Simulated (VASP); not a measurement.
Set up this calculation in VASP 6.6.1, as the native input.

```
Task                   : single point
Functional             : PBE
Potentials or basis    : VASP PAW PBE potentials, release 64 (Ru_pv, B)
Cutoff                 : 420 eV
k mesh                 : 4 × 4 × 4
Occupations            : methfessel-paxton, width 0.15 eV
Spin                   : no spin polarisation
Dipole correction      : no
Further INCAR settings : ALGO = Normal; EDIFF = 1e-06; NBANDS = 29
```

The structure of B2Ru lies in POSCAR:

```
B2Ru
1.0
    3.5087120000     -0.3716530000     -0.0644380000
   -0.0853840000      3.7763150000     -0.4937160000
    0.2979720000      0.5799360000      4.1421410000
Ru B
2 4
Direct
    0.2544241814      0.8135061487      0.1907435278
    0.5931279788      0.3593693974      0.8872147042
    0.3480122211      0.3291357841      0.4234232524
    0.1051999983      0.1065353906      0.7243966597
    0.1548774546      0.6435797445      0.6950419145
    0.7487301926      0.6042208947      0.4364678072
```

One way to write it, as run:

INCAR

```
SYSTEM = B2Ru
PREC     = Accurate       ! precision mode
ENCUT    = 420            ! plane-wave cutoff, eV
EDIFF    = 1E-6           ! SCF threshold, eV
ISMEAR   = 1              ! smearing method
SIGMA    = 0.15           ! smearing width, eV
LREAL    = .FALSE.        ! projectors in reciprocal space
LASPH    = .TRUE.         ! aspherical terms in the spheres
NELM     = 120            ! most SCF steps
ALGO     = Normal         ! electronic algorithm
ISIF     = 2              ! what is computed and relaxed
LWAVE    = .FALSE.        ! write WAVECAR
LCHARG   = .FALSE.        ! write CHGCAR
GGA      = PE             ! functional
NBANDS   = 29             ! bands
GGA_COMPAT= .FALSE.
```

KPOINTS

```
Automatic mesh
0
G
  4 4 4
  0 0 0
```

Potentials or basis: VASP PAW PBE potentials, release 64 (Ru_pv, B).

The run is started by

```sh
$ cat potpaw_PBE.64/Ru_pv/POTCAR potpaw_PBE.64/B/POTCAR > POTCAR
$ mpirun -np 1 vasp_std > vasp.out
```

Results of the run:

```yaml
Pressure: 15.6 GPa
Largest_force: 3.673 eV/Å
Band_gap_on_the_k_mesh: zero (bands 20 and 21 overlap by 0.90 eV)
```

Caveat: the k points lie up to 0.45 Å⁻¹ apart, too coarse for converged energies and pressures of a metal.

It took 27 s on 1 thread of Intel Xeon 8481C (shared host), peak memory 0.17 GiB.
